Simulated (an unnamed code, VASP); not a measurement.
GaN in VASP and in the unnamed code

```xyz
4
Lattice="3.2218 0.0000 0.0000 -1.6109 2.7902 0.0000 0.0000 0.0000 5.2340" Properties=species:S:1:pos:R:3 pbc="T T T"
Ga    1.6109    0.9301    2.6170
Ga    0.0000    1.8601    0.0000
N     1.6109    0.9301    4.5797
N     0.0000    1.8601    1.9627
```

Alike in both runs: task single point; functional r2SCAN; dispersion D4; k mesh 10 × 10 × 5; occupations fermi-dirac, width 0.05 eV; no spin polarisation.

|  | VASP | unnamed code |
| --- | --- | --- |
| version | VASP 6.6.1 | unnamed code |
| potentials or method | VASP PAW PBE potentials, release 64 (Ga_d, N) | unnamed-code PAW |
| plane-wave cutoff (eV) | 520 | 500 |
| valence electrons in the cell | 36 | 36 |

|  | VASP | unnamed code | unnamed code less VASP |
| --- | --- | --- | --- |
| gap on the k mesh at the Fermi level (eV) | 2.10 | 2.11 | +0.005 |
| least direct gap on the mesh (eV) | 2.10 | 2.11 | +0.005 |
| pressure (GPa) | -7.0 | -8.0 | -1.00 |
| traceless stress, the component that is largest in VASP (GPa) | 1.15 | 1.12 | -0.025 |
| rms of the force components (eV/Å) | 0.072 | 0.075 | +0.0035 |

VASP's potentials were made for PBE, not for r2SCAN. Atom by atom the forces differ by 0.003 eV/Å (rms over components).

Noted on the unnamed code's run: odd divisions of the mesh miss points on the zone boundary, where band edges often lie, so the gap on the mesh can be too wide.

Cost of the runs:

- unnamed code: 3.9 s of wall time on 2 threads of an Intel Xeon 6975P-C (Granite Rapids), started by `dft run input.yaml --threads 2 --pin off --max-ram 5120MiB --backend cpu --events-out ev --progress --plain --runs-dir out`.

Each time is that of a single run on a shared host, so it is rough. A run may also have computed things that aren't shown. The unnamed code was a development build. These times show the scale of the cost.
